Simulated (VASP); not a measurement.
Wanted: the native input for a VASP 6.6.1 run.

```yaml
Task: single point
Functional: r2SCAN
Potentials_or_basis: VASP PAW PBE potentials, release 64 (Mn_pv)
Cutoff: 520 eV
k_mesh: 18 × 18 × 18
Occupations: fermi-dirac, width 0.1 eV
Spin: no spin polarisation
Dipole_correction: no
Further_INCAR_settings: ALGO = Normal; EDIFF = 1e-07; NBANDS = 12
```

Crystal: Mn.

```xyz
1
Lattice="-1.4334 1.4334 1.4334 1.4334 -1.4334 1.4334 1.4334 1.4334 -1.4334" Properties=species:S:1:pos:R:3 pbc="T T T"
Mn    0.0000    0.0000    0.0000
```

This isn't the form of Mn at room conditions, which is a 58-atom cubic cell.

One way to write it, as run:

POSCAR

```
Mn
1.0
   -1.4334280401      1.4334280401      1.4334280401
    1.4334280401     -1.4334280401      1.4334280401
    1.4334280401      1.4334280401     -1.4334280401
Mn
1
Direct
    0.0000000000      0.0000000000      0.0000000000
```

INCAR.step1

```
SYSTEM = Mn
  PREC = Accurate
  ENCUT = 520
  ISMEAR = -1
  SIGMA = 0.1
  LREAL = .False.
  LASPH = .True.
  NELM = 60
  NBANDS = 12
  GGA = PE
  ALGO = Normal
  EDIFF = 1E-4
  LWAVE = .True.
  LCHARG = .False.
```

INCAR.step2

```
SYSTEM = Mn
  PREC = Accurate
  ENCUT = 520
  EDIFF = 1E-7
  ISMEAR = -1
  SIGMA = 0.1
  LREAL = .False.
  LASPH = .True.
  NELM = 60
  ALGO = Normal
  ISIF = 2
  LWAVE = .False.
  LCHARG = .False.
  METAGGA = R2SCAN
  LMIXTAU = .True.
  NBANDS = 12
  ISTART = 1
```

KPOINTS

```
Automatic mesh
0
Gamma
  18 18 18
  0 0 0
```

Potentials or basis: VASP PAW PBE potentials, release 64 (Mn_pv).

The run is started by

```console
$ cat potpaw_PBE.64/Mn_pv/POTCAR > POTCAR
$ cp INCAR.step1 INCAR
$ mpirun -np 1 vasp_std > vasp.out
$ cp INCAR.step2 INCAR
$ mpirun -np 1 vasp_std > vasp.out
```

It gave:

The pressure is -26.6 GPa and the band gap on the k mesh is zero (an odd number of electrons rules out a gap without spin polarisation).

Caveat: the cell stands under tension; the PAW data sets were made with another functional, which shifts forces and pressure a little; the run has no spin polarisation.

Run time: 2.6 min on 1 thread of Intel Xeon 8259CL, with other jobs on the host, peak memory 0.14 GiB.
